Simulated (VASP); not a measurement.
Set up this calculation in VASP 6.6.1, as the native input.

```
Task                   : single point
Functional             : PBE
Potentials or basis    : VASP PAW PBE potentials, release 64 (Al, In_d, N)
Cutoff                 : 600 eV
k mesh                 : 4 × 4 × 4
Occupations            : gaussian, width 0.1 eV
Spin                   : no spin polarisation
Dipole correction      : no
Further INCAR settings : ALGO = Normal; EDIFF = 1e-06; NBANDS = 31
```

The structure of Al3InN4 lies in POSCAR:

```
Al3InN4
1.0
    4.2847658264      0.0000000000      0.0000000000
    0.0000000000      4.2847658264      0.0000000000
    0.0000000000      0.0000000000      4.2847658264
Al In N
3 1 4
Direct
    0.0000000000      0.5000000000      0.0000000000
    0.5000000000      0.0000000000      0.0000000000
    0.0000000000      0.0000000000      0.5000000000
    0.5000000000      0.5000000000      0.5000000000
    0.0000000000      0.0000000000      0.0000000000
    0.5000000000      0.0000000000      0.5000000000
    0.0000000000      0.5000000000      0.5000000000
    0.5000000000      0.5000000000      0.0000000000
```

These files were run (other wordings do the same):

INCAR

```
SYSTEM = Al3InN4
PREC = Accurate
ENCUT = 600
EDIFF = 1E-6
ISMEAR = 0
SIGMA = 0.1
LREAL = .False.
LASPH = .True.
NELM = 120
ALGO = Normal
ISIF = 2
LWAVE = .False.
LCHARG = .True.
GGA = PE
LELF = .True.
LVHAR = .True.
NBANDS = 31
GGA_COMPAT = .False.
```

KPOINTS

```
regular mesh
0
Gamma
  4 4 4
  0 0 0
```

Potentials or basis: VASP PAW PBE potentials, release 64 (Al, In_d, N).

Run with:

```sh
$ cat potpaw_PBE.64/Al/POTCAR potpaw_PBE.64/In_d/POTCAR potpaw_PBE.64/N/POTCAR > POTCAR
$ mpirun -np 1 vasp_std > vasp.out
```

Results of the run:

```yaml
Pressure: -0.1 GPa
Band_gap_on_the_k_mesh: 1.85 eV (least direct gap 3.07 eV)
```

Caveat: spin-orbit coupling is left out, which moves the levels of the heavy elements.

Wall time 50 s on 1 thread of Intel Xeon 8259CL (shared host), peak memory 0.21 GiB.
